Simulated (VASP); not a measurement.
# Al2O3 (Pnnm) in VASP: a series of runs

Al2O3 is run at these levels: PBE; tasks: single point.

All numbers are computed with VASP 6.6.1; they aren't measurements. Logs are shortened: lines on timing, memory, paths and dates and some standing lists are left out, and cuts for length are marked.

### Step 1. The cell of the first run

The structure is orthorhombic, space group Pnnm (No. 58). Conventional cell: a = 5.089 Å, b = 10.480 Å, c = 3.026 Å, α = 90.00°, β = 90.00°, γ = 90.00°. Within 2.4 Å of Al (site symmetry m) lie 4 O at 1.82 to 1.96 Å. O (site symmetry m) has 3 Al at 1.86 to 1.96 Å within 2.5 Å. Within 2.4 Å of O (site symmetry 2/m) lie 2 Al at 1.82 Å.

### Step 2. Single point, PBE (strain +0.080 along x and y, +0.000 along z)

The input, INCAR:

```
ALGO     = Normal         # electronic algorithm
EDIFF    = 1E-7           # SCF threshold, eV
ENCUT    = 520            # plane-wave cutoff, eV
GGA      = PE             # functional
ISIF     = 2              # what is computed and relaxed
ISMEAR   = 0              # smearing method
LASPH    = True           # aspherical terms in the spheres
LCHARG   = False          # write CHGCAR
LREAL    = False          # projectors in reciprocal space
LWAVE    = False          # write WAVECAR
NBANDS   = 35             # bands
NELM     = 80             # most SCF steps
PREC     = Accurate       # precision mode
SIGMA    = 0.05           # smearing width, eV
```

The input, KPOINTS:

```
k-points
0
Gamma
  6 4 8
```

The input, POSCAR:

```
Al2O3
1.0
    5.0891507616      0.0000000000      0.0000000000
    0.0000000000     10.4798201472      0.0000000000
    0.0000000000      0.0000000000      3.0257116887
Al O
4 6
Direct
    0.4317423466      0.3295573566      0.5000000000
    0.5682576534      0.6704426434      0.5000000000
    0.9317423466      0.1704426434      0.0000000000
    0.0682576534      0.8295573566      0.0000000000
    0.7545470293      0.2269610254      0.5000000000
    0.0000000000      0.0000000000      0.0000000000
    0.7454529707      0.7269610254      0.0000000000
    0.2545470293      0.2730389746      0.0000000000
    0.2454529707      0.7730389746      0.5000000000
    0.5000000000      0.5000000000      0.5000000000
```

Potentials or basis: VASP PAW PBE potentials, release 64 (Al, O).

Launch:

```console
$ cat potpaw_PBE.64/Al/POTCAR potpaw_PBE.64/O/POTCAR > POTCAR
$ mpirun -np 1 vasp_std > vasp.out
```

OUTCAR:

```text
EDIFF = 1E-7
   ENCUT = 520
   GGA = PE
   ISIF = 2
   ISMEAR = 0
   LASPH = True
   LREAL = False
   NELM = 80
   PREC = Accurate

 ion  position               nearest neighbor table
   1  0.432  0.330  0.500-  10 1.82   8 1.86   8 1.86   5 1.96
   2  0.568  0.670  0.500-  10 1.82   7 1.86   7 1.86   9 1.96
   3  0.932  0.170  0.000-   6 1.82   5 1.86   5 1.86   8 1.96
   4  0.068  0.830  0.000-   6 1.82   9 1.86   9 1.86   7 1.96
   5  0.755  0.227  0.500-   3 1.86   3 1.86   1 1.96
   6  0.000  0.000  0.000-   3 1.82   4 1.82
   7  0.745  0.727  0.000-   2 1.86   2 1.86   4 1.96
   8  0.255  0.273  0.000-   1 1.86   1 1.86   3 1.96
   9  0.245  0.773  0.500-   4 1.86   4 1.86   2 1.96
  10  0.500  0.500  0.500-   1 1.82   2 1.82

  LATTYP: Found a simple orthorhombic cell.
 ALAT       =     3.0257116887
 B/A-ratio  =     1.6819681732
 C/A-ratio  =     3.4635884795

  Lattice vectors:

 A1 = (   0.0000000000,   0.0000000000,   3.0257116887)
 A2 = (   5.0891507616,   0.0000000000,   0.0000000000)
 A3 = (   0.0000000000,  10.4798201472,   0.0000000000)

Analysis of symmetry for initial positions (statically):
=====================================================================
 Subroutine PRICEL returns:
 Original cell was already a primitive cell.

 Routine SETGRP: Setting up the symmetry group for a
 simple orthorhombic supercell.

 Subroutine GETGRP returns: Found  8 space group operations
 (whereof  4 operations were pure point group operations)
 out of a pool of  8 trial point group operations.

The static configuration has the point symmetry C_2h.
 The point group associated with its full space group is D_2h.

Analysis of symmetry for dynamics (positions and initial velocities):
=====================================================================
 Subroutine PRICEL returns:
 Original cell was already a primitive cell.

 Routine SETGRP: Setting up the symmetry group for a
 simple orthorhombic supercell.

 Subroutine GETGRP returns: Found  8 space group operations
 (whereof  4 operations were pure point group operations)
 out of a pool of  8 trial point group operations.

The dynamic configuration has the point symmetry C_2h.
 The point group associated with its full space group is D_2h.

 Subroutine INISYM returns: Found  8 space group operations
 (whereof  4 operations are pure point group operations),
 and found     1 'primitive' translations

----------------------------------------------------------------------------------------

                                     Primitive cell

  volume of cell :     161.3714

  direct lattice vectors                    reciprocal lattice vectors
     5.089150762  0.000000000  0.000000000     0.196496439  0.000000000  0.000000000
     0.000000000 10.479820147  0.000000000     0.000000000  0.095421485  0.000000000
     0.000000000  0.000000000  3.025711689     0.000000000  0.000000000  0.330500756

  length of vectors
     5.089150762 10.479820147  3.025711689     0.196496439  0.095421485  0.330500756

  position of ions in fractional coordinates (direct lattice)
     0.431742347  0.329557357  0.500000000
     0.568257653  0.670442643  0.500000000
     0.931742347  0.170442643  0.000000000
     0.068257653  0.829557357  0.000000000
     0.754547029  0.226961025  0.500000000
     0.000000000  0.000000000  0.000000000
     0.745452971  0.726961025  0.000000000
     0.254547029  0.273038975  0.000000000
     0.245452971  0.773038975  0.500000000
     0.500000000  0.500000000  0.500000000

  ion indices of the primitive-cell ions
   primitive index   ion index
                 1           1
                 2           2
                 3           3
                 4           4
                 5           5
                 6           6
                 7           7
                 8           8
                 9           9
                10          10

----------------------------------------------------------------------------------------

 KPOINTS: k-points

Automatic generation of k-mesh.
 Grid dimensions read from file:
 generate k-points for:    6    4    8

 Generating k-lattice:

  Cartesian coordinates                     Fractional coordinates (reciprocal lattice)
     0.032749406  0.000000000  0.000000000     0.166666667  0.000000000  0.000000000
     0.000000000  0.023855371  0.000000000     0.000000000  0.250000000  0.000000000
     0.000000000  0.000000000  0.041312594     0.000000000  0.000000000  0.125000000

  Length of vectors
     0.032749406  0.023855371  0.041312594

  Shift w.r.t. Gamma in fractional coordinates (k-lattice)
     0.000000000  0.000000000  0.000000000

 Subroutine IBZKPT returns following result:
 ===========================================

 Found     60 irreducible k-points:

 Following reciprocal coordinates:
            Coordinates               Weight
  0.000000  0.000000  0.000000      1.000000
  0.166667  0.000000  0.000000      2.000000
  0.333333  0.000000  0.000000      2.000000
  0.500000  0.000000  0.000000      1.000000
  0.000000  0.250000  0.000000      2.000000
  0.166667  0.250000  0.000000      4.000000
[... 16 lines left out ...]
  0.333333  0.500000  0.125000      4.000000
  0.500000  0.500000  0.125000      2.000000
 [... further k-points ...]
   k-points           NKPTS =     60   k-points in BZ     NKDIM =     60   number of bands    NBANDS=     35
   number of dos      NEDOS =    301   number of ions     NIONS =     10
   total plane-waves  NPLWV =  76800
   dimension x,y,z NGX =    40 NGY =   80 NGZ =   24
   dimension x,y,z NGXF=    80 NGYF=  160 NGZF=   48
   ions per type =               4   6
   NGX,Y,Z   is equivalent  to a cutoff of  13.07, 12.69, 13.19 a.u.
   NGXF,Y,Z  is equivalent  to a cutoff of  26.13, 25.38, 26.37 a.u.
 SYSTEM =  unknown system
   PREC   = accura    normal or accurate (medium, high low for compatibility)
   ISTART =      0    job   : 0-new  1-cont  2-samecut
   ICHARG =      2    charge: 1-file 2-atom 10-const
   ISPIN  =      1    spin polarized calculation?
   LNONCOLLINEAR =      F non collinear calculations
   LSORBIT =      F    spin-orbit coupling
   LASPH  =      T    aspherical Exc in radial PAW
   ENCUT  =  520.0 eV  38.22 Ry    6.18 a.u.   9.46 19.49  5.63*2*pi/ulx,y,z
   NELM   =     80;   NELMIN=  2; NELMDL= -5     # of ELM steps
   EDIFF  = 0.1E-06   stopping-criterion for ELM
   LREAL  =      F    real-space projection
   EDIFFG = 0.1E-05   stopping-criterion for IOM
   NSW    =      0    number of steps for IOM
   IBRION =     -1    ionic relax: 0-MD 1-quasi-New 2-CG
   NFREE  =      0    steps in history (QN), initial steepest desc. (CG)
   ISIF   =      2    stress and relaxation
   ISYM   =      2    0-nonsym 1-usesym 2-fastsym
   POTIM  = 0.5000    time-step for ionic-motion
   TEBEG  =    0.0;   TEEND  =   0.0 temperature during run
   PSTRESS=    0.0 pullay stress
   NELECT =      48.0000    total number of electrons
   NUPDOWN=      -1.0000    fix difference up-down
   EMIN   =  10.00;   EMAX   =-10.00  energy-range for DOS
   EFERMI =   0.00;   METHOD = LEGACY
   ISMEAR =     0;   SIGMA  =   0.05  broadening in eV -4-tet -1-fermi 0-gaus
   EFERMI_NEDOS =   21; number of points for ismear=-14 and -15
   IALGO  =     38    algorithm
   IMIX   =      4    mixing-type and parameters
     AMIX     =   0.40;   BMIX     =  1.00
     AMIX_MAG =   1.60;   BMIX_MAG =  1.00
  volume/ion in A,a.u.               =      16.14       108.90
  Fermi-wavevector in a.u.,A,eV,Ry     =   1.092814  2.065119 16.248662  1.194243
  Thomas-Fermi vector in A             =   2.229087
   LORBIT       =      0    0 simple, 1 ext, 2 COOP (PROOUT), +10 PAW based schemes
   GGA     = PE    functional components
   LHFCALC =     F    Hartree Fock is set to
   AEXX    =    0.0000 exact exchange contribution
   IVDW    =     0    specifies the selected vdW correction
   LEPSILON=     F    determine dielectric tensor
   LRPA    =     F    only Hartree local field effects (RPA)
 non-spin polarized calculation
 Gauss-broadening in eV      SIGMA  =   0.05
  energy-cutoff  :      520.00
  volume of cell :      161.37
 maximum number of plane-waves:      4383
 NGX is ok and might be reduce to    40

 number of electron      48.0000001 magnetization

 Free energy of the ion-electron system (eV)
  ---------------------------------------------------
  ext. energy  EPLUGINS =         0.00000000
  ---------------------------------------------------
  free energy    TOTEN  =       -72.32715475 eV

  energy without entropy =      -72.32715475  energy(sigma->0) =      -72.32715475

 E-fermi :   1.7165     XC(G=0):  -8.1251

 val. band max:        1.4871411626   @ k =   0.0000   0.0000   0.0000
 cond. band min:       3.3790271987   @ k =   0.0000   0.0000   0.0000
 fundamental gap:      1.8918860361
 Fermi energy:         1.7165216643

 k-point     1 :       0.0000    0.0000    0.0000
  band No.  band energies     occupation
      1     -17.6449      2.00000
      2     -17.6109      2.00000
      3     -16.8238      2.00000
      4     -16.8145      2.00000
      5     -14.9192      2.00000
      6     -14.8529      2.00000
[... 27 lines left out ...]
     34       9.7265      0.00000
     35      11.2693      0.00000

 k-point     2 :       0.1667    0.0000    0.0000
  band No.  band energies     occupation
      1     -17.5960      2.00000
      2     -17.5628      2.00000
      3     -16.8864      2.00000
      4     -16.8741      2.00000
      5     -14.9127      2.00000
      6     -14.8557      2.00000
[... 27 lines left out ...]
     34       9.6664      0.00000
     35      11.0380      0.00000
[... 796 lines left out ...]
     34      10.2031      0.00000
     35      10.9627      0.00000

 k-point    24 :       0.5000    0.5000    0.1250
  band No.  band energies     occupation
      1     -17.2003      2.00000
      2     -17.2003      2.00000
      3     -17.1782      2.00000
      4     -17.1782      2.00000
      5     -14.8427      2.00000
      6     -14.8427      2.00000
[... 27 lines left out ...]
     34      10.5148      0.00000
     35      10.5249      0.00000

 [... further k-points ...]
[... 5 lines left out ...]
  --------------------------------------------------------------------------------------
  -------------------------------------------------------------------------------------
  Total      -14.7280732    -27.3781198     -6.0955260      0.0000000      0.0000000      0.0000000
  in kB     -146.2277600   -271.8238213    -60.5194651      0.0000000      0.0000000      0.0000000
  external PRESSURE =    -159.5236821 kB  Pullay stress =       0.0000000 kB

 VOLUME and BASIS-vectors are now :
 -----------------------------------------------------------------------------
  energy-cutoff  :      520.00
  volume of cell :      161.37
      direct lattice vectors                 reciprocal lattice vectors
     5.089150762  0.000000000  0.000000000     0.196496439  0.000000000  0.000000000
     0.000000000 10.479820147  0.000000000     0.000000000  0.095421485  0.000000000
     0.000000000  0.000000000  3.025711689     0.000000000  0.000000000  0.330500756

 POSITION                                       TOTAL-FORCE (eV/Angst)
 -----------------------------------------------------------------------------------
      2.19720      3.45370      1.51286         0.478895      1.222131     -0.000000
      2.89195      7.02612      1.51286        -0.478895     -1.222131      0.000000
      4.74178      1.78621      0.00000         0.478895     -1.222131     -0.000000
      0.34737      8.69361      0.00000        -0.478895      1.222131      0.000000
      3.84000      2.37851      1.51286        -0.006899      0.128714     -0.000000
      0.00000      0.00000      0.00000        -0.000000      0.000000      0.000000
      3.79372      7.61842      0.00000         0.006899      0.128714      0.000000
      1.29543      2.86140      0.00000        -0.006899     -0.128714      0.000000
      1.24915      8.10131      1.51286         0.006899     -0.128714      0.000000
      2.54458      5.23991      1.51286        -0.000000      0.000000      0.000000
 -----------------------------------------------------------------------------------
    total drift:                               -0.000000      0.000000     -0.000000

  FREE ENERGIE OF THE ION-ELECTRON SYSTEM (eV)
  ---------------------------------------------------
  free  energy   TOTEN  =       -72.3271547460 eV

  energy  without entropy=      -72.3271547460  energy(sigma->0) =      -72.32715475
```

Run time: 4.3 min. Hardware: 1 thread of Intel Xeon Platinum 8259CL at 2.50GHz (Skylake/Cascade Lake), shared host; peak memory 0.41 GiB.

Results:

| Quantity | Value |
| --- | --- |
| Free energy | -72.3272 eV |
| Pressure | -16.0 GPa |
| Largest force | 1.313 eV/Å |
| Band gap on the k mesh | 1.89 eV |

Forces on the atoms (eV/Å):
```
Al   0.479  1.222  0.000
Al  -0.479 -1.222  0.000
Al   0.479 -1.222  0.000
Al  -0.479  1.222  0.000
O   -0.007  0.129  0.000
O    0.000  0.000  0.000
O    0.007  0.129  0.000
O   -0.007 -0.129  0.000
O    0.007 -0.129  0.000
O    0.000  0.000  0.000
```

Caveat: the cell differs from its parent crystal (strain +0.080 along x and y, +0.000 along z); the stress differs along the axes, from -27 to -6 GPa; forces of over 1 eV/Å act on the atoms, so gaps and moduli don't describe the material at rest. A k mesh can miss the band edges.

[end of part 1 of 2]
